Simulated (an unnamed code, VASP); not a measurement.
# Y2Si3O in VASP and in the unnamed code

File INCAR:

```
SYSTEM = Y2Si3O
PREC = Accurate ; ENCUT = 600
EDIFF = 1E-6 ; ISMEAR = 0
SIGMA = 0.1 ; LREAL = .False.
LASPH = .True. ; NELM = 100
ALGO = Normal ; ISIF = 3
LWAVE = .False. ; LCHARG = .False.
GGA = PE ; IBRION = 2
NSW = 90 ; EDIFFG = -0.04
```

Contents of KPOINTS:

```
Automatic mesh
0
Gamma
  6 6 4
  0 0 0
```

The input POSCAR:

```
Y2Si3O
1.0
    5.0487230700      0.0000000000      0.0000000000
   -2.5243615400      4.3723224400      0.0000000000
    0.0000000000      0.0000000000      5.1061805200
Y Si O
2 3 1
Direct
    0.3333333300      0.6666666700      0.5000000000
    0.6666666700      0.3333333300      0.5000000000
    0.5000000000      0.0000000000      0.0000000000
    0.0000000000      0.5000000000      0.0000000000
    0.5000000000      0.5000000000      0.0000000000
    0.0000000000      0.0000000000      0.0000000000
```

Input for the unnamed code:

```yaml
crystal:
  lattice:
    - [5.04872307, 0.0, 0.0]
    - [-2.52436154, 4.37232244, 0.0]
    - [0.0, 0.0, 5.10618052]
  atoms:
    - { symbol: "Y", position: [0.33333333, 0.66666667, 0.5] }
    - { symbol: "Y", position: [0.66666667, 0.33333333, 0.5] }
    - { symbol: Si, position: [0.5, 0.0, 0.0] }
    - { symbol: Si, position: [0.0, 0.5, 0.0] }
    - { symbol: Si, position: [0.5, 0.5, 0.0] }
    - { symbol: O, position: [0.0, 0.0, 0.0] }
basis:
  ecutwfc: 420
kpoints:
  mp_grid: { grid: [6, 6, 4] }
hamiltonian:
  xc: pbe
scf:
  occupations: { method: gaussian, width: 0.1 }
  lower_state_search: "off"
output:
  forces: true
  stress: true
  eigenvalues: true
relax:
  adjacent_minimum: "off"
  f_tol: 0.04
  max_steps: 70
  cell: { stress_tol: 0.4 }
```

Alike in both runs: task relaxation of cell and atoms; functional PBE; k mesh 6 × 6 × 4; occupations gaussian, width 0.1 eV; no spin polarisation.

|  | VASP | unnamed code |
| --- | --- | --- |
| version | VASP 6.6.1 | unnamed code |
| potentials or method | VASP PAW PBE potentials, release 64 (Y_sv, Si, O), cutoff 600 eV | scalar-relativistic, plane waves, PAW |
| valence electrons in the cell | 40 | 40 |

```tsv
	VASP	unnamed code	unnamed code less VASP
gap on the k mesh at the Fermi level, each at its own relaxed structure (eV)	none	none	-
relaxed volume (Å³/atom)	22.02	22.04	+0.016
relaxed cell length with the largest relative difference (Å)	4.840	4.844	+0.0046
```

A gap of «none» marks a metal or a gap that the smearing closes.

Noted on VASP's run: the volume moved by over 15 %.

Run times:

|  | VASP | unnamed code |
| --- | --- | --- |
| wall time | not given | 20 s |
| run on | 1 core | 1 thread |
| processor | Intel Xeon Platinum 8488C (Sapphire Rapids) | Intel Xeon Platinum 8488C (Sapphire Rapids) |
| launch command | `mpirun -np 1 vasp_std > vasp.out` | `dft run input.yaml --threads 1 --pin off --max-ram 2560MiB --backend cpu --events-out ev --progress --plain --runs-dir out` |

Each time is that of a single run on a shared host, so it is rough. The unnamed code's time covers its whole relaxation, of 7 steps. The unnamed code was a development build.
